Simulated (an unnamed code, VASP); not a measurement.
**Two plane-wave programs on AlNi**

```
Al Ni
1.0
     2.74843    0.00000    0.00000
     0.00000    2.74843    0.00000
     0.00000    0.00000    2.96541
Al Ni
1 1
Direct
  0.00000 0.00000 0.00000
  0.50000 0.50000 0.50000
```

Change from the starting cell: strain -0.050 along x and y, +0.025 along z, atoms carried along.

Alike in both runs: task single point; functional PBE; k mesh 20 × 20 × 20; occupations gaussian, width 0.15 eV; no spin polarisation.

|  | VASP | unnamed code |
| --- | --- | --- |
| version | VASP 6.6.1 | unnamed code |
| potentials or method | VASP PAW PBE potentials, release 64 (Al, Ni) | scalar-relativistic, plane waves, PAW |
| plane-wave cutoff (eV) | 520 | 420 |
| valence electrons in the cell | 13 | 21 |

|  | VASP | unnamed code | unnamed code less VASP |
| --- | --- | --- | --- |
| gap on the k mesh at the Fermi level (eV) | none | none | - |
| pressure (GPa) | 15.0 | 15.0 | -0.06 |
| traceless stress, the component that is largest in VASP (GPa) | -3.60 | -3.52 | +0.080 |

A gap of «none» marks a metal or a gap that the smearing closes. VASP's potentials hold 13 valence electrons a cell and the unnamed code's 21, so a difference there can come from the potentials and not from the codes.

How long it took:

- unnamed code: 4.3 s of wall time on 2 threads of an Arm Neoverse V2, started by `dft run input.yaml --threads 2 --pin off --max-ram 5120MiB --backend cpu --events-out ev --progress --plain --runs-dir out`.

Each time is that of a single run on a host shared with other jobs, which can slow it. A time includes anything else that the run computed. The unnamed code was a development build.
